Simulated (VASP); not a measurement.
# Fe (P4/nmm) in VASP: single point with PBE

Aim: the single point of Fe with PBE.

All numbers are computed with VASP 6.6.1; they aren't measurements. Logs are shortened: lines on timing, memory, paths and dates and some standing lists are left out, and cuts for length are marked.

### 1 The cell of the first run

Symmetry: P4/nmm, No. 129, tetragonal system. The conventional cell has a = 2.849 Å, b = 2.849 Å, c = 2.849 Å, α = 90.00°, β = 90.00°, γ = 90.00°. Fe (site symmetry 4mm) has 14 Fe at 2.43 to 2.85 Å within 3.2 Å.

### 2 Single point, PBE, non-collinear spin, typed start

Contents of INCAR:

```
SYSTEM = Fe
PREC = Accurate
ENCUT = 600
EDIFF = 1E-6
ISMEAR = -1
SIGMA = 0.27211386245988
LREAL = .False.
LASPH = .True.
NELM = 200
ALGO = Normal
ISIF = 2
LWAVE = .False.
LCHARG = .True.
LNONCOLLINEAR = .True.
MAGMOM = 0 0 2 0.894 0 1.789
LORBIT = 11
LMAXMIX = 4
GGA = PE
LVHAR = .True.
NBANDS = 28
GGA_COMPAT = .False.
```

Contents of KPOINTS:

```
regular mesh
0
Gamma
  2 2 2
  0 0 0
```

Contents of POSCAR:

```
Fe
1.0
    2.8488040000      0.0000000000      0.0000000000
    0.0000000000      2.8488040000      0.0000000000
    0.0000000000      0.0000000000      2.8488040000
Fe
2
Direct
    0.0000000000      0.0000000000      0.0000000000
    0.5200000000      0.5000000000      0.5000000000
```

Potentials or basis: VASP PAW PBE potentials, release 64 (Fe).

The run is started by

```sh
$ cat potpaw_PBE.64/Fe/POTCAR > POTCAR
$ mpirun -np 1 vasp_ncl > vasp.out
```

OUTCAR:

```text
SYSTEM = Fe
   PREC = Accurate
   ENCUT = 600
   EDIFF = 1E-6
   ISMEAR = -1
   LREAL = .False.
   LASPH = .True.
   NELM = 200
   ISIF = 2
   LNONCOLLINEAR = .True.
   LORBIT = 11
   GGA = PE

 ion  position               nearest neighbor table
   1  0.000  0.000  0.000-   2 2.43   2 2.43   2 2.43   2 2.43   2 2.50   2 2.50   2 2.50   2 2.50

   2  0.520  0.500  0.500-   1 2.43   1 2.43   1 2.43   1 2.43   1 2.50   1 2.50   1 2.50   1 2.50

  LATTYP: Found a simple cubic cell.
 ALAT       =     2.8488040000

  Lattice vectors:

 A1 = (   2.8488040000,   0.0000000000,   0.0000000000)
 A2 = (   0.0000000000,   2.8488040000,   0.0000000000)
 A3 = (   0.0000000000,   0.0000000000,   2.8488040000)

Analysis of symmetry for initial positions (statically):
=====================================================================
 Subroutine PRICEL returns:
 Original cell was already a primitive cell.

 Routine SETGRP: Setting up the symmetry group for a
 simple cubic supercell.

 Subroutine GETGRP returns: Found 16 space group operations
 (whereof  8 operations were pure point group operations)
 out of a pool of 48 trial point group operations.

The static configuration has the point symmetry C_4v.
 The point group associated with its full space group is D_4h.

Analysis of symmetry for dynamics (positions and initial velocities):
=====================================================================
 Subroutine PRICEL returns:
 Original cell was already a primitive cell.

 Routine SETGRP: Setting up the symmetry group for a
 simple cubic supercell.

 Subroutine GETGRP returns: Found 16 space group operations
 (whereof  8 operations were pure point group operations)
 out of a pool of 48 trial point group operations.

The dynamic configuration has the point symmetry C_4v.
 The point group associated with its full space group is D_4h.

Analysis of structural, dynamic, and magnetic symmetry:
=====================================================================
 Subroutine PRICEL returns:
 Original cell was already a primitive cell.

 Routine SETGRP: Setting up the symmetry group for a
 simple cubic supercell.

 Subroutine GETGRP returns: Found  1 space group operations
 (whereof  1 operations were pure point group operations)
 out of a pool of 48 trial point group operations.

The overall configuration has the point symmetry C_1 .

 Subroutine INISYM returns: Found  1 space group operations
 (whereof  1 operations are pure point group operations),
 and found     1 'primitive' translations

----------------------------------------------------------------------------------------

                                     Primitive cell

  volume of cell :      23.1200

  direct lattice vectors                    reciprocal lattice vectors
     2.848804000  0.000000000  0.000000000     0.351024500  0.000000000  0.000000000
     0.000000000  2.848804000  0.000000000     0.000000000  0.351024500  0.000000000
     0.000000000  0.000000000  2.848804000     0.000000000  0.000000000  0.351024500

  length of vectors
     2.848804000  2.848804000  2.848804000     0.351024500  0.351024500  0.351024500

  position of ions in fractional coordinates (direct lattice)
     0.000000000  0.000000000  0.000000000
     0.520000000  0.500000000  0.500000000

  ion indices of the primitive-cell ions
   primitive index   ion index
                 1           1
                 2           2

----------------------------------------------------------------------------------------

 KPOINTS: regular mesh

Automatic generation of k-mesh.
 Grid dimensions read from file:
 generate k-points for:    2    2    2

 Generating k-lattice:

  Cartesian coordinates                     Fractional coordinates (reciprocal lattice)
     0.175512250  0.000000000  0.000000000     0.500000000  0.000000000  0.000000000
     0.000000000  0.175512250  0.000000000     0.000000000  0.500000000  0.000000000
     0.000000000  0.000000000  0.175512250     0.000000000  0.000000000  0.500000000

  Length of vectors
     0.175512250  0.175512250  0.175512250

  Shift w.r.t. Gamma in fractional coordinates (k-lattice)
     0.000000000  0.000000000  0.000000000

 Subroutine IBZKPT returns following result:
 ===========================================

 Found      8 irreducible k-points:

 Following reciprocal coordinates:
            Coordinates               Weight
  0.000000  0.000000  0.000000      1.000000
  0.500000  0.000000  0.000000      1.000000
  0.000000  0.500000  0.000000      1.000000
  0.000000  0.000000  0.500000      1.000000
  0.500000  0.500000  0.000000      1.000000
  0.000000  0.500000  0.500000      1.000000
  0.500000  0.000000  0.500000      1.000000
  0.500000  0.500000  0.500000      1.000000
   k-points           NKPTS =      8   k-points in BZ     NKDIM =      8   number of bands    NBANDS=     28
   number of dos      NEDOS =    301   number of ions     NIONS =      2
   total plane-waves  NPLWV =  13824
   dimension x,y,z NGX =    24 NGY =   24 NGZ =   24
   dimension x,y,z NGXF=    48 NGYF=   48 NGZF=   48
   ions per type =               2
   NGX,Y,Z   is equivalent  to a cutoff of  14.01, 14.01, 14.01 a.u.
   NGXF,Y,Z  is equivalent  to a cutoff of  28.01, 28.01, 28.01 a.u.
 SYSTEM =  Fe
   PREC   = accura    normal or accurate (medium, high low for compatibility)
   ISTART =      0    job   : 0-new  1-cont  2-samecut
   ICHARG =      2    charge: 1-file 2-atom 10-const
   ISPIN  =      1    spin polarized calculation?
   LNONCOLLINEAR =      T non collinear calculations
   LSORBIT =      F    spin-orbit coupling
   LASPH  =      T    aspherical Exc in radial PAW
   ENCUT  =  600.0 eV  44.10 Ry    6.64 a.u.   5.69  5.69  5.69*2*pi/ulx,y,z
   NELM   =    200;   NELMIN=  2; NELMDL= -5     # of ELM steps
   EDIFF  = 0.1E-05   stopping-criterion for ELM
   LREAL  =      F    real-space projection
   EDIFFG = 0.1E-04   stopping-criterion for IOM
   NSW    =      0    number of steps for IOM
   IBRION =     -1    ionic relax: 0-MD 1-quasi-New 2-CG
   NFREE  =      0    steps in history (QN), initial steepest desc. (CG)
   ISIF   =      2    stress and relaxation
   ISYM   =      2    0-nonsym 1-usesym 2-fastsym
   POTIM  = 0.5000    time-step for ionic-motion
   TEBEG  =    0.0;   TEEND  =   0.0 temperature during run
   PSTRESS=    0.0 pullay stress
   NELECT =      16.0000    total number of electrons
   NUPDOWN=      -1.0000    fix difference up-down
   EMIN   =  10.00;   EMAX   =-10.00  energy-range for DOS
   EFERMI =   0.00;   METHOD = LEGACY
   ISMEAR =    -1;   SIGMA  =   0.27  broadening in eV -4-tet -1-fermi 0-gaus
   EFERMI_NEDOS =   21; number of points for ismear=-14 and -15
   IALGO  =     38    algorithm
   IMIX   =      4    mixing-type and parameters
     AMIX     =   0.40;   BMIX     =  1.00
     AMIX_MAG =   1.60;   BMIX_MAG =  1.00
  volume/ion in A,a.u.               =      11.56        78.01
  Fermi-wavevector in a.u.,A,eV,Ry     =   1.448057  2.736431 28.529627  2.096868
  Thomas-Fermi vector in A             =   2.565941
   LORBIT       =     11    0 simple, 1 ext, 2 COOP (PROOUT), +10 PAW based schemes
   GGA     = PE    functional components
   LHFCALC =     F    Hartree Fock is set to
   AEXX    =    0.0000 exact exchange contribution
   IVDW    =     0    specifies the selected vdW correction
   LEPSILON=     F    determine dielectric tensor
   LRPA    =     F    only Hartree local field effects (RPA)
  energy-cutoff  :      600.00
  volume of cell :       23.12
 maximum number of plane-waves:      1608
 NGX is ok and might be reduce to    24

 number of electron      16.0000005 magnetization       0.9405833      0.0129616      4.0086766

 number of electron      16.0000005 magnetization       0.9030319     -0.0028327      3.8260424

 Free energy of the ion-electron system (eV)
  ---------------------------------------------------
  ext. energy  EPLUGINS =         0.00000000
  ---------------------------------------------------
  free energy    TOTEN  =       -14.94914266 eV

  energy without entropy =      -13.98969004  energy(sigma->0) =      -14.46941635

 E-fermi :   6.0706     XC(G=0): -13.0067

 val. band max:        6.0119514614   @ k =   0.5000   0.5000   0.0000
 cond. band min:       6.1296748384   @ k =   0.5000   0.0000   0.0000
 fundamental gap:      0.1177233770
 Fermi energy:         6.0706136984

 k-point     1 :       0.0000    0.0000    0.0000
  band No.  band energies     occupation
      1      -2.8462      1.00000
      2      -2.3398      1.00000
      3       1.0336      1.00000
      4       1.0476      1.00000
      5       2.6758      1.00000
      6       2.6880      1.00000
[... 20 lines left out ...]
     27      15.8830      0.00000
     28      15.9194      0.00000
[... 187 lines left out ...]
 k-point     8 :       0.5000    0.5000    0.5000
  band No.  band energies     occupation
      1       2.6036      1.00000
      2       2.6036      1.00000
      3       2.6348      1.00000
      4       2.6348      1.00000
      5       2.6585      1.00000
      6       2.6585      1.00000
[... 20 lines left out ...]
     27      14.9158      0.00000
     28      14.9158      0.00000

------------------------ aborting loop because EDIFF is reached ----------------------------------------

  FORCE on cell =-STRESS in cart. coord.  units (eV):
  Direction    XX          YY          ZZ          XY          YZ          ZX
  --------------------------------------------------------------------------------------
  -------------------------------------------------------------------------------------
  Total        1.3569404      1.4409471      1.4406517      0.0000000      0.0000000     -0.0000000
  in kB       94.0337251     99.8552537     99.8347796      0.0000013      0.0000020     -0.0000034
  external PRESSURE =      97.9079195 kB  Pullay stress =       0.0000000 kB

 VOLUME and BASIS-vectors are now :
 -----------------------------------------------------------------------------
  energy-cutoff  :      600.00
  volume of cell :       23.12
      direct lattice vectors                 reciprocal lattice vectors
     2.848804000  0.000000000  0.000000000     0.351024500  0.000000000  0.000000000
     0.000000000  2.848804000  0.000000000     0.000000000  0.351024500  0.000000000
     0.000000000  0.000000000  2.848804000     0.000000000  0.000000000  0.351024500

 POSITION                                       TOTAL-FORCE (eV/Angst)
 -----------------------------------------------------------------------------------
      0.00000      0.00000      0.00000         0.224987     -0.000000      0.000000
      1.48138      1.42440      1.42440        -0.224987      0.000000     -0.000000
 -----------------------------------------------------------------------------------
    total drift:                                0.000011      0.000000     -0.000000

  FREE ENERGIE OF THE ION-ELECTRON SYSTEM (eV)
  ---------------------------------------------------
  free  energy   TOTEN  =       -14.9491426628 eV

  energy  without entropy=      -13.9896900425  energy(sigma->0) =      -14.46941635

 total charge

# of ion       s       p       d       tot
------------------------------------------
    1        0.474   0.519   6.260   7.253
    2        0.474   0.519   6.260   7.253
--------------------------------------------------
tot          0.949   1.039  12.520  14.507

 magnetization (x)

# of ion       s       p       d       tot
------------------------------------------
    1       -0.010   0.011  -0.430  -0.430
    2        0.013   0.033   1.256   1.302
--------------------------------------------------
tot          0.003   0.044   0.826   0.873

 magnetization (y)

# of ion       s       p       d       tot
------------------------------------------
    1       -0.000  -0.000  -0.001  -0.001
    2       -0.000  -0.000  -0.001  -0.001
--------------------------------------------------
tot         -0.000  -0.000  -0.003  -0.003

 magnetization (z)

# of ion       s       p       d       tot
------------------------------------------
    1        0.009   0.095   1.949   2.054
    2        0.004   0.090   1.551   1.645
--------------------------------------------------
tot          0.013   0.185   3.501   3.698
```

Run time: 92 s. Hardware: 1 thread of Intel Xeon (Emerald Rapids), shared host; peak memory 0.2 GiB.

Results:

```yaml
Free_energy: -14.9491 eV
Pressure: 9.8 GPa
Largest_force: 0.225 eV/Å
Band_gap_on_the_k_mesh: zero (bands 16 and 17 overlap by 0.76 eV)
Net_moment: 3.93 μB per cell
Valence_electrons_inside_the_program's_atomic_spheres: Fe 7.25
```

Forces in eV/Å, atoms in the order of the input:
```
Fe   0.225  0.000  0.000
Fe  -0.225  0.000  0.000
```

Stress tensor (GPa, compression positive):
```
9.40 0.00 0.00
0.00 9.99 0.00
0.00 0.00 9.98
```

Moments on the atoms (μB; x, y, z):
```
Fe  -0.43  0.00  2.05
Fe   1.30  0.00  1.65
```

Caveat: the k points lie up to 1.10 Å⁻¹ apart, too coarse for converged energies and pressures of a metal; so wide a smearing shifts energies and pressures.

The gap in the log of VASP goes by the Fermi energy; the results here count the filled bands.